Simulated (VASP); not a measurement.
# B5As2 (C2/m) in VASP: single point with PBE

Aim: the single point of B5As2 with PBE.

Everything below comes from runs of VASP 6.6.1. Logs are shortened: lines on timing, memory, paths and dates and some standing lists are left out, and cuts for length are marked.

**1. The cell of the first run**

It takes space group C2/m (No. 12, monoclinic). Conventional cell: a = 5.869 Å, b = 3.149 Å, c = 8.436 Å, α = 90.00°, β = 93.51°, γ = 90.00°. B (site symmetry 2/m) has 6 B at 1.62 to 2.15 Å within 2.2 Å. Within 2.2 Å of B (site symmetry m) lie 5 B at 1.62 to 2.15 Å and 1 As at 2.08 Å. B (site symmetry m) has 1 B at 1.70 Å and 3 As at 2.05 to 2.07 Å within 2.3 Å. Within 2.7 Å of As (site symmetry m) lie 4 B at 2.05 to 2.08 Å.

**2. Single point, PBE**

INCAR reads:

```
PREC = Accurate ; ENCUT = 500
EDIFF = 1E-6 ; ISMEAR = 0
SIGMA = 0.1 ; LREAL = False
LASPH = True ; NELM = 120
ALGO = Normal ; ISIF = 2
LWAVE = False ; LCHARG = True
GGA = PE ; LELF = True
LVHAR = True ; NBANDS = 22
GGA_COMPAT = False
```

KPOINTS reads:

```
regular mesh
0
Gamma
  6 6 2
```

POSCAR reads:

```
B5As2
1.0
    2.9343173496     -1.5746141439      0.0000000000
    2.9343173496      1.5746141439      0.0000000000
   -0.5159323519      0.0000000000      8.4204177710
B As
5 2
Direct
    0.0000000000      0.0000000000      0.5000000000
    0.7304020925      0.7304020925      0.4444112919
    0.2695979075      0.2695979075      0.5555887081
    0.9946899401      0.9946899401      0.8991677070
    0.0053100599      0.0053100599      0.1008322930
    0.6898088290      0.6898088290      0.1977251755
    0.3101911710      0.3101911710      0.8022748245
```

Potentials or basis: VASP PAW PBE potentials, release 64 (B, As).

On the command line:

```bash
> cat potpaw_PBE.64/B/POTCAR potpaw_PBE.64/As/POTCAR > POTCAR
> mpirun -np 1 vasp_std > vasp.out
```

OUTCAR:

```text
PREC = Accurate
   ENCUT = 500
   EDIFF = 1E-6
   ISMEAR = 0
   LREAL = False
   LASPH = True
   NELM = 120
   ISIF = 2
   GGA = PE

 ion  position               nearest neighbor table
   1  0.000  0.000  0.500-   2 1.62   3 1.62   2 2.15   2 2.15   3 2.15   3 2.15
   2  0.730  0.730  0.444-   1 1.62   3 1.84   3 1.84   6 2.08   1 2.15   1 2.15
   3  0.270  0.270  0.556-   1 1.62   2 1.84   2 1.84   7 2.08   1 2.15   1 2.15
   4  0.995  0.995  0.899-   5 1.70   7 2.05   7 2.05   7 2.07
   5  0.005  0.005  0.101-   4 1.70   6 2.05   6 2.05   6 2.07
   6  0.690  0.690  0.198-   5 2.05   5 2.05   5 2.07   2 2.08
   7  0.310  0.310  0.802-   4 2.05   4 2.05   4 2.07   3 2.08

  LATTYP: Found a base centered monoclinic cell.
 ALAT       =     5.8686346992
 B/A-ratio  =     0.5366202616
 C/A-ratio  =     1.4375079372
 COS(beta)  =    -0.0611568957

  Lattice vectors:

 A1 = (   2.9343173496,  -1.5746141439,   0.0000000000)
 A2 = (   2.9343173496,   1.5746141439,   0.0000000000)
 A3 = (  -0.5159323519,   0.0000000000,   8.4204177710)

Analysis of symmetry for initial positions (statically):
=====================================================================
 Subroutine PRICEL returns:
 Original cell was already a primitive cell.

 Routine SETGRP: Setting up the symmetry group for a
 base centered monoclinic supercell.

 Subroutine GETGRP returns: Found  4 space group operations
 (whereof  4 operations were pure point group operations)
 out of a pool of  4 trial point group operations.

The static configuration has the point symmetry C_2h.

Analysis of symmetry for dynamics (positions and initial velocities):
=====================================================================
 Subroutine PRICEL returns:
 Original cell was already a primitive cell.

 Routine SETGRP: Setting up the symmetry group for a
 base centered monoclinic supercell.

 Subroutine GETGRP returns: Found  4 space group operations
 (whereof  4 operations were pure point group operations)
 out of a pool of  4 trial point group operations.

The dynamic configuration has the point symmetry C_2h.

 Subroutine INISYM returns: Found  4 space group operations
 (whereof  4 operations are pure point group operations),
 and found     1 'primitive' translations

----------------------------------------------------------------------------------------

                                     Primitive cell

  volume of cell :      77.8117

  direct lattice vectors                    reciprocal lattice vectors
     2.934317350 -1.574614144  0.000000000     0.170397384 -0.317538110  0.010440518
     2.934317350  1.574614144  0.000000000     0.170397384  0.317538110  0.010440518
    -0.515932352  0.000000000  8.420417771     0.000000000  0.000000000  0.118758953

  length of vectors
     3.330109309  3.330109309  8.436208961     0.360520075  0.360520075  0.118758953

  position of ions in fractional coordinates (direct lattice)
     0.000000000  0.000000000  0.500000000
     0.730402093  0.730402093  0.444411292
     0.269597907  0.269597907  0.555588708
     0.994689940  0.994689940  0.899167707
     0.005310060  0.005310060  0.100832293
     0.689808829  0.689808829  0.197725175
     0.310191171  0.310191171  0.802274825

  ion indices of the primitive-cell ions
   primitive index   ion index
                 1           1
                 2           2
                 3           3
                 4           4
                 5           5
                 6           6
                 7           7

----------------------------------------------------------------------------------------

 KPOINTS: regular mesh

Automatic generation of k-mesh.
 Grid dimensions read from file:
 generate k-points for:    6    6    2

 Generating k-lattice:

  Cartesian coordinates                     Fractional coordinates (reciprocal lattice)
     0.028399564 -0.052923018  0.001740086     0.166666667  0.000000000  0.000000000
     0.028399564  0.052923018  0.001740086     0.000000000  0.166666667  0.000000000
     0.000000000  0.000000000  0.059379477     0.000000000  0.000000000  0.500000000

  Length of vectors
     0.060086679  0.060086679  0.059379477

  Shift w.r.t. Gamma in fractional coordinates (k-lattice)
     0.000000000  0.000000000  0.000000000

 Subroutine IBZKPT returns following result:
 ===========================================

 Found     26 irreducible k-points:

 Following reciprocal coordinates:
            Coordinates               Weight
  0.000000  0.000000  0.000000      1.000000
  0.166667  0.000000 -0.000000      4.000000
  0.333333 -0.000000 -0.000000      4.000000
  0.500000 -0.000000 -0.000000      2.000000
  0.166667  0.166667 -0.000000      2.000000
  0.333333  0.166667 -0.000000      4.000000
[... 16 lines left out ...]
  0.333333  0.333333  0.500000      2.000000
  0.500000  0.333333  0.500000      4.000000
 [... further k-points ...]
   k-points           NKPTS =     26   k-points in BZ     NKDIM =     26   number of bands    NBANDS=     22
   number of dos      NEDOS =    301   number of ions     NIONS =      7
   total plane-waves  NPLWV =  36864
   dimension x,y,z NGX =    24 NGY =   24 NGZ =   64
   dimension x,y,z NGXF=    48 NGYF=   48 NGZF=  128
   ions per type =               5   2
   NGX,Y,Z   is equivalent  to a cutoff of  11.98, 11.98, 12.61 a.u.
   NGXF,Y,Z  is equivalent  to a cutoff of  23.96, 23.96, 25.22 a.u.
 SYSTEM =  unknown system
   PREC   = accura    normal or accurate (medium, high low for compatibility)
   ISTART =      0    job   : 0-new  1-cont  2-samecut
   ICHARG =      2    charge: 1-file 2-atom 10-const
   ISPIN  =      1    spin polarized calculation?
   LNONCOLLINEAR =      F non collinear calculations
   LSORBIT =      F    spin-orbit coupling
   LASPH  =      T    aspherical Exc in radial PAW
   ENCUT  =  500.0 eV  36.75 Ry    6.06 a.u.   6.07  6.07 15.38*2*pi/ulx,y,z
   NELM   =    120;   NELMIN=  2; NELMDL= -5     # of ELM steps
   EDIFF  = 0.1E-05   stopping-criterion for ELM
   LREAL  =      F    real-space projection
   EDIFFG = 0.1E-04   stopping-criterion for IOM
   NSW    =      0    number of steps for IOM
   IBRION =     -1    ionic relax: 0-MD 1-quasi-New 2-CG
   NFREE  =      0    steps in history (QN), initial steepest desc. (CG)
   ISIF   =      2    stress and relaxation
   ISYM   =      2    0-nonsym 1-usesym 2-fastsym
   POTIM  = 0.5000    time-step for ionic-motion
   TEBEG  =    0.0;   TEEND  =   0.0 temperature during run
   PSTRESS=    0.0 pullay stress
   NELECT =      25.0000    total number of electrons
   NUPDOWN=      -1.0000    fix difference up-down
   EMIN   =  10.00;   EMAX   =-10.00  energy-range for DOS
   EFERMI =   0.00;   METHOD = LEGACY
   ISMEAR =     0;   SIGMA  =   0.10  broadening in eV -4-tet -1-fermi 0-gaus
   EFERMI_NEDOS =   21; number of points for ismear=-14 and -15
   IALGO  =     38    algorithm
   IMIX   =      4    mixing-type and parameters
     AMIX     =   0.40;   BMIX     =  1.00
     AMIX_MAG =   1.60;   BMIX_MAG =  1.00
  volume/ion in A,a.u.               =      11.12        75.01
  Fermi-wavevector in a.u.,A,eV,Ry     =   1.121261  2.118875 17.105588  1.257225
  Thomas-Fermi vector in A             =   2.257913
   LORBIT       =      0    0 simple, 1 ext, 2 COOP (PROOUT), +10 PAW based schemes
   GGA     = PE    functional components
   LHFCALC =     F    Hartree Fock is set to
   AEXX    =    0.0000 exact exchange contribution
   IVDW    =     0    specifies the selected vdW correction
   LEPSILON=     F    determine dielectric tensor
   LRPA    =     F    only Hartree local field effects (RPA)
 non-spin polarized calculation
 Gauss-broadening in eV      SIGMA  =   0.10
  energy-cutoff  :      500.00
  volume of cell :       77.81
 maximum number of plane-waves:      1996
   NGX = 13   NGY = 13   NGZ = 31

 number of electron      24.9999999 magnetization

 Free energy of the ion-electron system (eV)
  ---------------------------------------------------
  ext. energy  EPLUGINS =         0.00000000
  ---------------------------------------------------
  free energy    TOTEN  =       -40.74845385 eV

  energy without entropy =      -40.74058935  energy(sigma->0) =      -40.74452160

 E-fermi :   5.3990     XC(G=0): -10.8707

 val. band max:        5.3540822761   @ k =   0.3333   0.3333  -0.0000
 cond. band min:       5.4889119311   @ k =   0.3333   0.3333   0.5000
 fundamental gap:      0.1348296550
 Fermi energy:         5.3990103768

 k-point     1 :       0.0000    0.0000    0.0000
  band No.  band energies     occupation
      1      -9.3245      2.00000
      2      -8.1335      2.00000
      3      -7.1709      2.00000
      4      -1.3646      2.00000
      5      -1.0301      2.00000
      6       1.6647      2.00000
[... 14 lines left out ...]
     21      11.7130      0.00000
     22      11.9128      0.00000

 k-point     2 :       0.1667    0.0000   -0.0000
  band No.  band energies     occupation
      1      -8.8737      2.00000
      2      -7.6930      2.00000
      3      -6.7535      2.00000
      4      -1.1180      2.00000
      5      -0.6410      2.00000
      6       0.7973      2.00000
[... 14 lines left out ...]
     21      12.5156      0.00000
     22      13.0334      0.00000

 k-point     3 :       0.3333   -0.0000   -0.0000
  band No.  band energies     occupation
      1      -7.5742      2.00000
      2      -6.4917      2.00000
      3      -5.5258      2.00000
      4      -1.8553      2.00000
      5      -1.0595      2.00000
      6      -0.0139      2.00000
[... 14 lines left out ...]
     21      13.1158      0.00000
     22      13.7515      0.00000

 k-point     4 :       0.5000   -0.0000   -0.0000
  band No.  band energies     occupation
      1      -5.9498      2.00000
      2      -5.8896      2.00000
      3      -3.9783      2.00000
      4      -3.4412      2.00000
      5      -2.8632      2.00000
      6      -1.9226      2.00000
[... 14 lines left out ...]
     21      13.1569      0.00000
     22      13.4041      0.00000

 k-point     5 :       0.1667    0.1667   -0.0000
  band No.  band energies     occupation
      1      -8.9314      2.00000
      2      -7.7586      2.00000
      3      -6.8056      2.00000
      4      -1.2627      2.00000
      5      -0.5696      2.00000
      6       0.3379      2.00000
[... 14 lines left out ...]
     21      11.8620      0.00000
     22      12.7657      0.00000

 k-point     6 :       0.3333    0.1667   -0.0000
  band No.  band energies     occupation
      1      -8.1108      2.00000
      2      -6.9875      2.00000
      3      -6.0343      2.00000
      4      -1.3419      2.00000
      5      -0.5771      2.00000
      6       0.0544      2.00000
[... 14 lines left out ...]
     21      13.2682      0.00000
     22      13.4258      0.00000

 k-point     7 :       0.5000    0.1667   -0.0000
  band No.  band energies     occupation
      1      -6.5673      2.00000
      2      -5.7462      2.00000
      3      -4.5294      2.00000
      4      -2.8288      2.00000
      5      -1.8338      2.00000
      6      -1.1618      2.00000
[... 324 lines left out ...]
      6      -0.6821      2.00000
[... 14 lines left out ...]
     21      13.3523      0.00000
     22      14.6717      0.00000

 k-point    21 :      -0.3333    0.1667    0.5000
  band No.  band energies     occupation
      1      -6.1007      2.00000
      2      -5.9861      2.00000
      3      -4.0621      2.00000
      4      -3.2161      2.00000
      5      -1.9991      2.00000
      6      -1.0407      2.00000
[... 14 lines left out ...]
     21      13.1893      0.00000
     22      13.8183      0.00000

 k-point    22 :      -0.1667    0.1667    0.5000
  band No.  band energies     occupation
      1      -7.6244      2.00000
      2      -7.4838      2.00000
      3      -5.2425      2.00000
      4      -2.1189      2.00000
      5      -0.6217      2.00000
      6       0.7375      2.00000
[... 14 lines left out ...]
     21      12.7550      0.00000
     22      13.2548      0.00000

 k-point    23 :       0.3333    0.3333    0.5000
  band No.  band energies     occupation
      1      -7.5516      2.00000
      2      -7.3360      2.00000
      3      -5.2328      2.00000
      4      -2.2097      2.00000
      5      -2.0865      2.00000
      6      -0.5950      2.00000
[... 14 lines left out ...]
     21      13.1486      0.00000
     22      13.9251      0.00000

 k-point    24 :       0.5000    0.3333    0.5000
  band No.  band energies     occupation
      1      -6.6021      2.00000
      2      -6.3480      2.00000
      3      -4.5042      2.00000
      4      -2.9772      2.00000
      5      -2.4719      2.00000
      6      -0.8183      2.00000
[... 14 lines left out ...]
     21      13.5169      0.00000
     22      13.9037      0.00000

 [... further k-points ...]

------------------------ aborting loop because EDIFF is reached ----------------------------------------

  FORCE on cell =-STRESS in cart. coord.  units (eV):
  Direction    XX          YY          ZZ          XY          YZ          ZX
  --------------------------------------------------------------------------------------
  -------------------------------------------------------------------------------------
  Total        0.5649529      0.0688575      0.1281239      0.0000000      0.0000000     -0.0001658
  in kB       11.6326319      1.4178069      2.6381281      0.0000000      0.0000000     -0.0034131
  external PRESSURE =       5.2295223 kB  Pullay stress =       0.0000000 kB

 VOLUME and BASIS-vectors are now :
 -----------------------------------------------------------------------------
  energy-cutoff  :      500.00
  volume of cell :       77.81
      direct lattice vectors                 reciprocal lattice vectors
     2.934317350 -1.574614144  0.000000000     0.170397384 -0.317538110  0.010440518
     2.934317350  1.574614144  0.000000000     0.170397384  0.317538110  0.010440518
    -0.515932352  0.000000000  8.420417771     0.000000000  0.000000000  0.118758953

 POSITION                                       TOTAL-FORCE (eV/Angst)
 -----------------------------------------------------------------------------------
     -0.25797      0.00000      4.21021         0.000000     -0.000000      0.000000
      4.05718      0.00000      3.74213         0.002729      0.000000      0.020921
      1.29553      0.00000      4.67829        -0.002729      0.000000     -0.020921
      5.37356      0.00000      7.57137         0.022812      0.000000      0.076233
     -0.02086      0.00000      0.84905        -0.022812      0.000000     -0.076233
      3.94622      0.00000      1.66493         0.036028      0.000000      0.043473
      1.40648      0.00000      6.75549        -0.036028      0.000000     -0.043473
 -----------------------------------------------------------------------------------
    total drift:                               -0.000000      0.000000      0.000000

  FREE ENERGIE OF THE ION-ELECTRON SYSTEM (eV)
  ---------------------------------------------------
  free  energy   TOTEN  =       -40.7484538520 eV

  energy  without entropy=      -40.7405893467  energy(sigma->0) =      -40.74452160
```

Wall time 38 s (1 thread of Intel Xeon (Emerald Rapids), shared host); peak memory 0.19 GiB.

Results:

```yaml
Free_energy: -40.7485 eV
Pressure: 0.5 GPa
Largest_force: 0.080 eV/Å
Band_gap_on_the_k_mesh: zero (an odd number of electrons rules out a gap without spin polarisation)
```

Forces on the atoms (eV/Å):
```
B    0.000  0.000  0.000
B    0.003  0.000  0.021
B   -0.003  0.000 -0.021
B    0.023  0.000  0.076
B   -0.023  0.000 -0.076
As   0.036  0.000  0.043
As  -0.036  0.000 -0.043
```

Caveat: the k points lie up to 0.38 Å⁻¹ apart, too coarse for converged energies and pressures of a metal; an odd number of electrons without spin polarisation forces a metal; a magnetic or distorted state may lie lower.

The gap in the log of VASP goes by the Fermi energy; the results here count the filled bands.